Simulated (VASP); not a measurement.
# Cu (Fm-3m) in VASP: further runs, part 2 of 2

VASP 6.6.1. The steps go on from the part before.

### 3 Single point, PBEsol (10.30 Å³/atom)

This run uses another cell than the first one, of 10.30 Å³/atom.

INCAR

```
SYSTEM = Cu
ALGO     = Normal         ! electronic algorithm
EDIFF    = 1E-6           ! SCF threshold, eV
ENCUT    = 600            ! plane-wave cutoff, eV
GGA      = PS             ! functional
GGA_COMPAT= .False.      
ISIF     = 2              ! what is computed and relaxed
ISMEAR   = 0              ! smearing method
LASPH    = .True.         ! aspherical terms in the spheres
LCHARG   = .False.        ! write CHGCAR
LREAL    = .False.        ! projectors in reciprocal space
LWAVE    = .False.        ! write WAVECAR
NBANDS   = 12             ! bands
NELM     = 120            ! most SCF steps
PREC     = Accurate       ! precision mode
SIGMA    = 0.1            ! smearing width, eV
```

KPOINTS

```
k-points
0
Gamma
  20 20 20
  0 0 0
```

POSCAR

```
Cu
1.0
    0.0000000000      1.7266907180      1.7266907180
    1.7266907180      0.0000000000      1.7266907180
    1.7266907180      1.7266907180      0.0000000000
Cu
1
Direct
    0.0000000000      0.0000000000      0.0000000000
```

Potentials or basis: VASP PAW PBE potentials, release 64 (Cu).

The run is started by

```console
> cat potpaw_PBE.64/Cu/POTCAR > POTCAR
> mpirun -np 1 vasp_std > vasp.out
```

OUTCAR:

```text
SYSTEM = Cu
   EDIFF = 1E-6
   ENCUT = 600
   GGA = PS
   ISIF = 2
   ISMEAR = 0
   LASPH = .True.
   LREAL = .False.
   NELM = 120
   PREC = Accurate

 ion  position               nearest neighbor table
   1  0.000  0.000  0.000-

  LATTYP: Found a face centered cubic cell.
 ALAT       =     3.4533814360

  Lattice vectors:

 A1 = (   0.0000000000,   1.7266907180,   1.7266907180)
 A2 = (   1.7266907180,   0.0000000000,   1.7266907180)
 A3 = (   1.7266907180,   1.7266907180,   0.0000000000)

Analysis of symmetry for initial positions (statically):
=====================================================================
 Subroutine PRICEL returns:
 Original cell was already a primitive cell.

 Routine SETGRP: Setting up the symmetry group for a
 face centered cubic supercell.

 Subroutine GETGRP returns: Found 48 space group operations
 (whereof 48 operations were pure point group operations)
 out of a pool of 48 trial point group operations.

The static configuration has the point symmetry O_h .

Analysis of symmetry for dynamics (positions and initial velocities):
=====================================================================
 Subroutine PRICEL returns:
 Original cell was already a primitive cell.

 Routine SETGRP: Setting up the symmetry group for a
 face centered cubic supercell.

 Subroutine GETGRP returns: Found 48 space group operations
 (whereof 48 operations were pure point group operations)
 out of a pool of 48 trial point group operations.

The dynamic configuration has the point symmetry O_h .

 Subroutine INISYM returns: Found 48 space group operations
 (whereof 48 operations are pure point group operations),
 and found     1 'primitive' translations

----------------------------------------------------------------------------------------

                                     Primitive cell

  volume of cell :      10.2961

  direct lattice vectors                    reciprocal lattice vectors
     0.000000000  1.726690718  1.726690718    -0.289571256  0.289571256  0.289571256
     1.726690718  0.000000000  1.726690718     0.289571256 -0.289571256  0.289571256
     1.726690718  1.726690718  0.000000000     0.289571256  0.289571256 -0.289571256

  length of vectors
     2.441909431  2.441909431  2.441909431     0.501552128  0.501552128  0.501552128

  position of ions in fractional coordinates (direct lattice)
     0.000000000  0.000000000  0.000000000

  ion indices of the primitive-cell ions
   primitive index   ion index
                 1           1

----------------------------------------------------------------------------------------

 KPOINTS: k-points

Automatic generation of k-mesh.
 Grid dimensions read from file:
 generate k-points for:   20   20   20

 Generating k-lattice:

  Cartesian coordinates                     Fractional coordinates (reciprocal lattice)
    -0.014478563  0.014478563  0.014478563     0.050000000  0.000000000  0.000000000
     0.014478563 -0.014478563  0.014478563     0.000000000  0.050000000  0.000000000
     0.014478563  0.014478563 -0.014478563     0.000000000  0.000000000  0.050000000

  Length of vectors
     0.025077606  0.025077606  0.025077606

  Shift w.r.t. Gamma in fractional coordinates (k-lattice)
     0.000000000  0.000000000  0.000000000

 Subroutine IBZKPT returns following result:
 ===========================================

 Found    256 irreducible k-points:

 Following reciprocal coordinates:
            Coordinates               Weight
  0.000000  0.000000  0.000000      1.000000
  0.050000  0.000000  0.000000      8.000000
  0.100000  0.000000  0.000000      8.000000
  0.150000  0.000000  0.000000      8.000000
  0.200000  0.000000  0.000000      8.000000
  0.250000  0.000000  0.000000      8.000000
[... 16 lines left out ...]
 -0.400000  0.050000  0.000000     24.000000
 -0.350000  0.050000  0.000000     24.000000
 [... further k-points ...]
   k-points           NKPTS =    256   k-points in BZ     NKDIM =    256   number of bands    NBANDS=     12
   number of dos      NEDOS =    301   number of ions     NIONS =      1
   total plane-waves  NPLWV =   8000
   dimension x,y,z NGX =    20 NGY =   20 NGZ =   20
   dimension x,y,z NGXF=    40 NGYF=   40 NGZF=   40
   ions per type =               1
   NGX,Y,Z   is equivalent  to a cutoff of  13.62, 13.62, 13.62 a.u.
   NGXF,Y,Z  is equivalent  to a cutoff of  27.23, 27.23, 27.23 a.u.
 SYSTEM =  Cu
   PREC   = accura    normal or accurate (medium, high low for compatibility)
   ISTART =      0    job   : 0-new  1-cont  2-samecut
   ICHARG =      2    charge: 1-file 2-atom 10-const
   ISPIN  =      1    spin polarized calculation?
   LNONCOLLINEAR =      F non collinear calculations
   LSORBIT =      F    spin-orbit coupling
   LASPH  =      T    aspherical Exc in radial PAW
   ENCUT  =  600.0 eV  44.10 Ry    6.64 a.u.   4.88  4.88  4.88*2*pi/ulx,y,z
   NELM   =    120;   NELMIN=  2; NELMDL= -5     # of ELM steps
   EDIFF  = 0.1E-05   stopping-criterion for ELM
   LREAL  =      F    real-space projection
   EDIFFG = 0.1E-04   stopping-criterion for IOM
   NSW    =      0    number of steps for IOM
   IBRION =     -1    ionic relax: 0-MD 1-quasi-New 2-CG
   NFREE  =      0    steps in history (QN), initial steepest desc. (CG)
   ISIF   =      2    stress and relaxation
   ISYM   =      2    0-nonsym 1-usesym 2-fastsym
   POTIM  = 0.5000    time-step for ionic-motion
   TEBEG  =    0.0;   TEEND  =   0.0 temperature during run
   PSTRESS=    0.0 pullay stress
   NELECT =      11.0000    total number of electrons
   NUPDOWN=      -1.0000    fix difference up-down
   EMIN   =  10.00;   EMAX   =-10.00  energy-range for DOS
   EFERMI =   0.00;   METHOD = LEGACY
   ISMEAR =     0;   SIGMA  =   0.10  broadening in eV -4-tet -1-fermi 0-gaus
   EFERMI_NEDOS =   21; number of points for ismear=-14 and -15
   IALGO  =     38    algorithm
   IMIX   =      4    mixing-type and parameters
     AMIX     =   0.40;   BMIX     =  1.00
     AMIX_MAG =   1.60;   BMIX_MAG =  1.00
  volume/ion in A,a.u.               =      10.30        69.48
  Fermi-wavevector in a.u.,A,eV,Ry     =   1.673585  3.162618 38.108389  2.800888
  Thomas-Fermi vector in A             =   2.758531
   LORBIT       =      0    0 simple, 1 ext, 2 COOP (PROOUT), +10 PAW based schemes
   GGA     = PS    functional components
   LHFCALC =     F    Hartree Fock is set to
   AEXX    =    0.0000 exact exchange contribution
   IVDW    =     0    specifies the selected vdW correction
   LEPSILON=     F    determine dielectric tensor
   LRPA    =     F    only Hartree local field effects (RPA)
 non-spin polarized calculation
 Gauss-broadening in eV      SIGMA  =   0.10
  energy-cutoff  :      600.00
  volume of cell :       10.30
 maximum number of plane-waves:       360
   NGX =  9   NGY =  9   NGZ =  9

 number of electron      10.9999992 magnetization

 Free energy of the ion-electron system (eV)
  ---------------------------------------------------
  ext. energy  EPLUGINS =         0.00000000
  ---------------------------------------------------
  free energy    TOTEN  =        -4.24681527 eV

  energy without entropy =       -4.24559810  energy(sigma->0) =       -4.24620668

 E-fermi :   9.2148     XC(G=0): -13.7295

 val. band max:        9.1852753708   @ k =   0.5000   0.3000   0.1500
 cond. band min:       9.2371542297   @ k =   0.4500   0.3500   0.0000
 fundamental gap:      0.0518788590
 Fermi energy:         9.2147967329

 k-point     1 :       0.0000    0.0000    0.0000
  band No.  band energies     occupation
      1      -1.2653      2.00000
      2       5.7396      2.00000
      3       5.7396      2.00000
      4       5.7396      2.00000
      5       6.7686      2.00000
      6       6.7686      2.00000
      7      32.8902      0.00000
      8      36.6021      0.00000
      9      36.6021      0.00000
     10      36.6021      0.00000
     11      39.2782      0.00000
     12      39.2782      0.00000
[... 331 lines left out ...]
 k-point    24 :      -0.3500    0.0500    0.0000
  band No.  band energies     occupation
      1       2.8353      2.00000
      2       5.7691      2.00000
      3       5.8200      2.00000
      4       5.9051      2.00000
      5       7.1522      2.00000
      6       7.4839      2.00000
      7      17.3479      0.00000
      8      30.5298      0.00000
      9      32.9843      0.00000
     10      34.6996      0.00000
     11      36.6933      0.00000
     12      38.6566      0.00000

 [... further k-points ...]

------------------------ aborting loop because EDIFF is reached ----------------------------------------

  FORCE on cell =-STRESS in cart. coord.  units (eV):
  Direction    XX          YY          ZZ          XY          YZ          ZX
  --------------------------------------------------------------------------------------
  -------------------------------------------------------------------------------------
  Total        1.3404676      1.3404676      1.3404676      0.0000000      0.0000000      0.0000000
  in kB      208.5898901    208.5898901    208.5898901      0.0000000      0.0000000      0.0000000
  external PRESSURE =     208.5898901 kB  Pullay stress =       0.0000000 kB

 VOLUME and BASIS-vectors are now :
 -----------------------------------------------------------------------------
  energy-cutoff  :      600.00
  volume of cell :       10.30
      direct lattice vectors                 reciprocal lattice vectors
     0.000000000  1.726690718  1.726690718    -0.289571256  0.289571256  0.289571256
     1.726690718  0.000000000  1.726690718     0.289571256 -0.289571256  0.289571256
     1.726690718  1.726690718  0.000000000     0.289571256  0.289571256 -0.289571256

 POSITION                                       TOTAL-FORCE (eV/Angst)
 -----------------------------------------------------------------------------------
      0.00000      0.00000      0.00000        -0.000000      0.000000      0.000000
 -----------------------------------------------------------------------------------
    total drift:                                0.000000      0.000000      0.000000

  FREE ENERGIE OF THE ION-ELECTRON SYSTEM (eV)
  ---------------------------------------------------
  free  energy   TOTEN  =        -4.2468152672 eV

  energy  without entropy=       -4.2455980992  energy(sigma->0) =       -4.24620668
```

Wall time 16 s (1 thread of Intel Xeon 8481C, shared host); peak memory 0.15 GiB.

What came out:

| Property | Result |
| --- | --- |
| Free energy | -4.2468 eV |
| Pressure | 20.9 GPa |
| Band gap on the k mesh | zero (an odd number of electrons rules out a gap without spin polarisation) |

Caveat: the cell stands under pressure; the PAW data sets were made with another functional, which shifts forces and pressure a little.

### 4 Single point, PBEsol (10.97 Å³/atom)

This run uses another cell than the first one, of 10.97 Å³/atom.

INCAR

```
SYSTEM = Cu
ALGO = Normal
EDIFF = 1E-6
ENCUT = 600
GGA = PS
GGA_COMPAT = .False.
ISIF = 2
ISMEAR = 0
LASPH = .True.
LCHARG = .False.
LREAL = .False.
LWAVE = .False.
NBANDS = 12
NELM = 120
PREC = Accurate
SIGMA = 0.1
```

KPOINTS is that of step 3.

POSCAR

```
Cu
1.0
    0.0000000000      1.7638351853      1.7638351853
    1.7638351853      0.0000000000      1.7638351853
    1.7638351853      1.7638351853      0.0000000000
Cu
1
Direct
    0.0000000000      0.0000000000      0.0000000000
```

The run is started by

```console
> cat potpaw_PBE.64/Cu/POTCAR > POTCAR
> mpirun -np 1 vasp_std > vasp.out
```

Wall time 24 s (1 thread of Intel Xeon 8481C, shared host); peak memory 0.16 GiB.

It converged, with:

```
Free energy            : -4.3026 eV
Pressure               : 6.3 GPa
Band gap on the k mesh : zero (an odd number of electrons rules out a gap without spin polarisation)
```

Levels at points of the mesh, in eV from the Fermi level:
```csv
k point,band 2,band 3,band 4,band 5,band 6,band 7,band 8,band 9,band 10,band 11
"(0.00, 0.00, 0.00)",-3.23,-3.23,-3.23,-2.30,-2.30,23.20,26.39,26.39,26.39,28.95
"(0.50, 0.00, 0.00)",-3.27,-3.27,-1.66,-1.66,-1.23,4.15,21.65,23.21,23.21,26.14
"(0.50, 0.50, 0.00)",-4.80,-1.68,-1.51,-1.51,1.43,7.65,13.64,13.64,18.35,21.52
```

Caveat: the cell stands under pressure; the PAW data sets were made with another functional, which shifts forces and pressure a little.

### 5 Single point, PBEsol (10.64 Å³/atom)

This run uses another cell than the first one, of 10.64 Å³/atom.

INCAR

```
PREC = Accurate
ENCUT = 600
EDIFF = 1E-6
ISMEAR = 0
SIGMA = 0.1
LREAL = F
LASPH = T
NELM = 120
ALGO = Normal
ISIF = 2
LWAVE = F
LCHARG = F
GGA = PS
NBANDS = 12
GGA_COMPAT = F
```

KPOINTS

```
regular mesh
0
Gamma
  20 20 20
```

POSCAR

```
Cu
1.0
    0.0000000000      1.7454605659      1.7454605659
    1.7454605659      0.0000000000      1.7454605659
    1.7454605659      1.7454605659      0.0000000000
Cu
1
Direct
    0.0000000000      0.0000000000      0.0000000000
```

Potentials or basis: VASP PAW PBE potentials, release 64 (Cu).

The run is started by

```console
> cat potpaw_PBE.64/Cu/POTCAR > POTCAR
> mpirun -np 1 vasp_std > vasp.out
```

OUTCAR:

```text
PREC = Accurate
   ENCUT = 600
   EDIFF = 1E-6
   ISMEAR = 0
   LREAL = F
   LASPH = T
   NELM = 120
   ISIF = 2
   GGA = PS

 ion  position               nearest neighbor table
   1  0.000  0.000  0.000-

  LATTYP: Found a face centered cubic cell.
 ALAT       =     3.4909211318

  Lattice vectors:

 A1 = (   0.0000000000,   1.7454605659,   1.7454605659)
 A2 = (   1.7454605659,   0.0000000000,   1.7454605659)
 A3 = (   1.7454605659,   1.7454605659,   0.0000000000)

Analysis of symmetry for initial positions (statically):
=====================================================================
 Subroutine PRICEL returns:
 Original cell was already a primitive cell.

 Routine SETGRP: Setting up the symmetry group for a
 face centered cubic supercell.

 Subroutine GETGRP returns: Found 48 space group operations
 (whereof 48 operations were pure point group operations)
 out of a pool of 48 trial point group operations.

The static configuration has the point symmetry O_h .

Analysis of symmetry for dynamics (positions and initial velocities):
[... 164 lines left out ...]
 k-point     1 :       0.0000    0.0000    0.0000
  band No.  band energies     occupation
      1      -1.4509      2.00000
      2       5.4000      2.00000
      3       5.4000      2.00000
      4       5.4000      2.00000
      5       6.3787      2.00000
      6       6.3787      2.00000
      7      32.1824      0.00000
      8      35.6290      0.00000
      9      35.6290      0.00000
     10      35.6290      0.00000
     11      38.2396      0.00000
     12      38.2396      0.00000
[... 331 lines left out ...]
 k-point    24 :      -0.3500    0.0500    0.0000
  band No.  band energies     occupation
      1       2.5848      2.00000
      2       5.4297      2.00000
      3       5.4777      2.00000
      4       5.5691      2.00000
      5       6.7445      2.00000
      6       7.0628      2.00000
      7      16.6753      0.00000
      8      29.7169      0.00000
      9      32.1285      0.00000
     10      33.6673      0.00000
     11      35.7387      0.00000
     12      37.6514      0.00000

 [... further k-points ...]

------------------------ aborting loop because EDIFF is reached ----------------------------------------

  FORCE on cell =-STRESS in cart. coord.  units (eV):
  Direction    XX          YY          ZZ          XY          YZ          ZX
  --------------------------------------------------------------------------------------
  -------------------------------------------------------------------------------------
  Total        0.8593525      0.8593525      0.8593525     -0.0000000     -0.0000000     -0.0000000
  in kB      129.4558804    129.4558804    129.4558804     -0.0000000     -0.0000000     -0.0000000
  external PRESSURE =     129.4558804 kB  Pullay stress =       0.0000000 kB

 VOLUME and BASIS-vectors are now :
 -----------------------------------------------------------------------------
  energy-cutoff  :      600.00
  volume of cell :       10.64
      direct lattice vectors                 reciprocal lattice vectors
     0.000000000  1.745460566  1.745460566    -0.286457345  0.286457345  0.286457345
     1.745460566  0.000000000  1.745460566     0.286457345 -0.286457345  0.286457345
     1.745460566  1.745460566  0.000000000     0.286457345  0.286457345 -0.286457345

 POSITION                                       TOTAL-FORCE (eV/Angst)
 -----------------------------------------------------------------------------------
      0.00000      0.00000      0.00000         0.000000      0.000000     -0.000000
 -----------------------------------------------------------------------------------
    total drift:                                0.000000      0.000000      0.000000

  FREE ENERGIE OF THE ION-ELECTRON SYSTEM (eV)
  ---------------------------------------------------
  free  energy   TOTEN  =        -4.2824052113 eV

  energy  without entropy=       -4.2811489804  energy(sigma->0) =       -4.28177710
```

stdout:

```text
POSCAR found type information on POSCAR Cu
 POSCAR found :  1 types and       1 ions
 scaLAPACK will be used
 -----------------------------------------------------------------------------
|                                                                             |
|                                                                             |
|     You enforced a specific xc type in the INCAR file but a different       |
|     I HOPE YOU KNOW WHAT YOU ARE DOING!                                     |
|                                                                             |
 -----------------------------------------------------------------------------

 LDA part: xc-table for (Slater+PW92), standard interpolation
 POSCAR, INCAR and KPOINTS ok, starting setup
 FFT: planning ... GRIDC
 FFT: planning ... GRID_SOFT
 FFT: planning ... GRID
 WAVECAR not read
 entering main loop
```

Wall time 23 s (1 thread of Intel Xeon 8481C, shared host); peak memory 0.16 GiB.

Results:

- Free energy: -4.2824 eV
- Pressure: 12.9 GPa
- Band gap on the k mesh: zero (an odd number of electrons rules out a gap without spin polarisation)

Levels at points of the mesh, in eV from the Fermi level:
| k point | band 4 | band 5 | band 6 | band 7 | band 8 | band 9 |
| --- | --- | --- | --- | --- | --- | --- |
| (0.00, 0.00, 0.00) | -3.35 | -2.37 | -2.37 | 23.43 | 26.88 | 26.88 |
| (0.50, 0.00, 0.00) | -1.70 | -1.70 | -1.34 | 4.32 | 21.88 | 23.71 |
| (0.50, 0.50, 0.00) | -1.54 | -1.54 | 1.40 | 7.88 | 13.89 | 13.89 |

Caveat: the cell stands under pressure; the PAW data sets were made with another functional, which shifts forces and pressure a little.

### 6 Overview

```tsv
cell	gap on the mesh (eV)	pressure (GPa)
a = 2.545 Å, angles 60.0°, 1 atom	none	-3.9
a = 2.442 Å, angles 60.0°, 1 atom	none	20.9
a = 2.494 Å, angles 60.0°, 1 atom	none	6.3
a = 2.468 Å, angles 60.0°, 1 atom	none	12.9
```

Alike in all rows: task single point; level PBEsol; potentials or basis VASP PAW PBE potentials, release 64 (Cu); no spin polarisation; k mesh 20 × 20 × 20; cutoff (eV) 600; smearing gaussian 0.1 eV.

Caveats: the PAW data sets were made with another functional, which shifts forces and pressure a little; the cell stands under pressure (at least some runs); the cell stands under tension (at least some runs).

Total energies depend on the potentials used, so only differences within one code and one set of settings carry meaning.

The gap in the log of VASP goes by the Fermi energy; the results here count the filled bands.